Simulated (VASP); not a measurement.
A run of VASP 6.6.1 is set up as follows.

File INCAR:

```
SYSTEM = Hf7AlO15
ALGO = Normal ; EDIFF = 1E-6
ENCUT = 520 ; GGA = PE
GGA_COMPAT = .False. ; ISIF = 2
ISMEAR = -1 ; LASPH = .True.
LCHARG = .False. ; LREAL = .False.
LWAVE = .False. ; NBANDS = 98
NELECT = 162.0 ; NELM = 120
PREC = Accurate ; SIGMA = 0.01
```

Contents of KPOINTS:

```
Automatic mesh
0
Gamma
  2 2 2
  0.5 0.5 0.5
```

POSCAR

```
Hf7AlO15
1.0
    0.0000000000      5.0697034800      5.1017273300
    5.2943205200      0.0000000000      5.1017273300
    5.2943205200      5.0697034800      0.0000000000
Hf Al O
7 1 15
Direct
    0.2341737600      0.0026692800      0.0218819000
    0.2512976600      0.4784703300      0.9939058600
    0.7700871400      0.9932316700      0.5083531800
    0.2172971900      0.0221485000      0.5022139800
    0.7189165100      0.5050695200     -0.0086544400
    0.2471107700      0.4915126000      0.4731793600
    0.7349163100      0.9826911200      1.0266002600
    0.6966441800      0.4827225000      0.5811351500
    0.0262931100      0.3643759500      0.0189362200
    0.6115132400      0.7839647000      0.3790369300
    0.4011165600      0.4828919100      0.6594321500
    0.9048897100      1.0155904200      0.1526845500
    0.1509983500      0.3602709300      0.3423333200
    0.6491643400      0.8495657400      0.8717100500
    0.3432751000      0.6563166500      0.1155290300
    0.8444616100      0.1767846000      0.5947366800
    0.1153438500      0.8513994300      0.4243637000
    0.6147575600      0.3490712500      0.9109051300
    0.3774039900      0.0946937000      0.1274884700
    0.8748626200      0.5757326700      0.6329448900
    0.2941260700      0.1135570800      0.6847887200
    0.0661108000      0.8063838600      0.8601366700
    0.5920463700      0.3062206000      0.3366689200
```

Potentials or basis: VASP PAW PBE potentials, release 64 (Hf_pv, Al, O).

Command:

```bash
$ cat potpaw_PBE.64/Hf_pv/POTCAR potpaw_PBE.64/Al/POTCAR potpaw_PBE.64/O/POTCAR > POTCAR
$ mpirun -np 1 vasp_std > vasp.out
```

Predict the largest force.

0.381 eV/Å.

Forces in eV/Å, atoms in the order of the input:
```
Hf   0.092 -0.006 -0.137
Hf  -0.225  0.013 -0.174
Hf  -0.133 -0.131 -0.160
Hf  -0.042 -0.137 -0.219
Hf  -0.067  0.091 -0.364
Hf  -0.181  0.122 -0.210
Hf   0.001 -0.231 -0.201
Al  -0.010  0.005 -0.065
O   -0.049 -0.103  0.164
O   -0.015 -0.047  0.109
O    0.007 -0.079 -0.142
O   -0.009  0.070  0.035
O   -0.059  0.008  0.027
O    0.068  0.152  0.121
O    0.092 -0.111  0.144
O   -0.042  0.051  0.139
O    0.059  0.064  0.198
O    0.110  0.057  0.047
O    0.087  0.047  0.185
O    0.052  0.001  0.080
O    0.047  0.068 -0.021
O    0.121  0.139  0.143
O    0.096 -0.042  0.303
```

Caveat: the cell carries a net charge on a neutralising background, which shifts energy and pressure.

Cost: the PBE single point behind this (23 atoms in its input) took 20 min of wall time on one MPI rank of virtual AMD Turin. The host was shared, so the time is rough.
